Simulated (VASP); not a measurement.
Set up this calculation in VASP 6.6.1, as the native input.

```yaml
Task: single point
Functional: PBE
Potentials_or_basis: VASP PAW PBE potentials, release 64 (Si, O, H)
Cutoff: 520 eV
k_mesh: 1 × 1 × 2
Occupations: gaussian, width 0.02 eV
Spin: no spin polarisation
Dipole_correction: no
Further_INCAR_settings: LREAL = Auto; ALGO = Normal; EDIFF = 1e-06; NBANDS = 160
```

The structure of Si8HO16 (a cell with a defect) lies in POSCAR:

```
Si8HO16
1.0
    9.9640000000      0.0000000000      0.0000000000
    0.0000000000      9.9640000000      0.0000000000
    0.0000000000      0.0000000000      6.9630000000
Si O H
16 32 2
Direct
    0.1506395200      0.1506395200      0.0000000000
    0.0974646900      0.3987570900      0.2640236700
    0.3527322600      0.3527322600      0.5000000000
    0.3987570900      0.0974646900      0.7359763300
    0.1464893500      0.6403929100      0.9962370800
    0.0944306000      0.8908652200      0.2390843400
    0.3422302600      0.8391275300      0.4956481500
    0.4025021700      0.5948549500      0.7580892000
    0.6403929100      0.1464893500      0.0037629200
    0.5948549500      0.4025021700      0.2419108000
    0.8391275300      0.3422302600      0.5043518500
    0.8908652200      0.0944306000      0.7609156600
    0.6561097000      0.6561097000      0.0000000000
    0.5955967400      0.9005644700      0.2558786800
    0.8484063400      0.8484063400      0.5000000000
    0.9005644700      0.5955967400      0.7441213200
    0.1287337500      0.0421453200      0.1696319400
    0.1957050700      0.3798273300      0.4487402100
    0.3929239100      0.4392111100      0.6897039500
    0.3001828800      0.1375242500      0.9119246200
    0.3798273300      0.1957050700      0.5512597900
    0.4392111100      0.3929239100      0.3102960500
    0.1375242500      0.3001828800      0.0880753800
    0.0421453200      0.1287337500      0.8303680600
    0.1080272300      0.5514782000      0.1840836800
    0.1888087100      0.8493861700      0.4195847900
    0.3691822200      0.9440088500      0.6701061500
    0.3041032900      0.6205297500      0.9412935800
    0.3632761600      0.6879190100      0.5755260600
    0.4418169200      0.8667509400      0.3154064800
    0.1183202500      0.7959686700      0.0526693000
    0.0575679600      0.6025790300      0.8076677700
    0.6025790300      0.0575679600      0.1923322300
    0.6879190100      0.3632761600      0.4244739400
    0.8667509400      0.4418169200      0.6845935200
    0.7959686700      0.1183202500      0.9473307000
    0.8493861700      0.1888087100      0.5804152100
    0.9440088500      0.3691822200      0.3298938500
    0.6205297500      0.3041032900      0.0587064200
    0.5514782000      0.1080272300      0.8159163200
    0.6260982400      0.5562391700      0.1791672500
    0.6921367100      0.8720022700      0.4401481500
    0.8841265000      0.9396707800      0.6872777900
    0.8100544500      0.6379962700      0.9285106600
    0.8720022700      0.6921367100      0.5598518500
    0.9396707800      0.8841265000      0.3127222100
    0.6379962700      0.8100544500      0.0714893400
    0.5562391700      0.6260982400      0.8208327500
    0.1202253800      0.1243094300      0.5529770800
    0.1243094300      0.1202253800      0.4470229200
```

These files were run (other wordings do the same):

INCAR

```
PREC = Accurate
ENCUT = 520
EDIFF = 1E-6
ISMEAR = 0
SIGMA = 0.02
LREAL = Auto
LASPH = T
NELM = 120
ALGO = Normal
ISIF = 2
LWAVE = F
LCHARG = T
GGA = PE
LELF = T
LVHAR = T
NBANDS = 160
GGA_COMPAT = F
```

KPOINTS

```
Automatic mesh
0
Gamma
  1 1 2
```

Potentials or basis: VASP PAW PBE potentials, release 64 (Si, O, H).

Command:

```console
$ cat potpaw_PBE.64/Si/POTCAR potpaw_PBE.64/O/POTCAR potpaw_PBE.64/H/POTCAR > POTCAR
$ mpirun -np 1 vasp_std > vasp.out
```

It gave:

The pressure is 1.8 GPa, the largest force is 0.102 eV/Å and the band gap on the k mesh is 5.75 eV.

Caveat: the k points lie up to 0.63 Å⁻¹ apart.

Run time: 13 min on 1 thread of Oxide Virtual Turin-like Processor (shared host), peak memory 0.71 GiB.
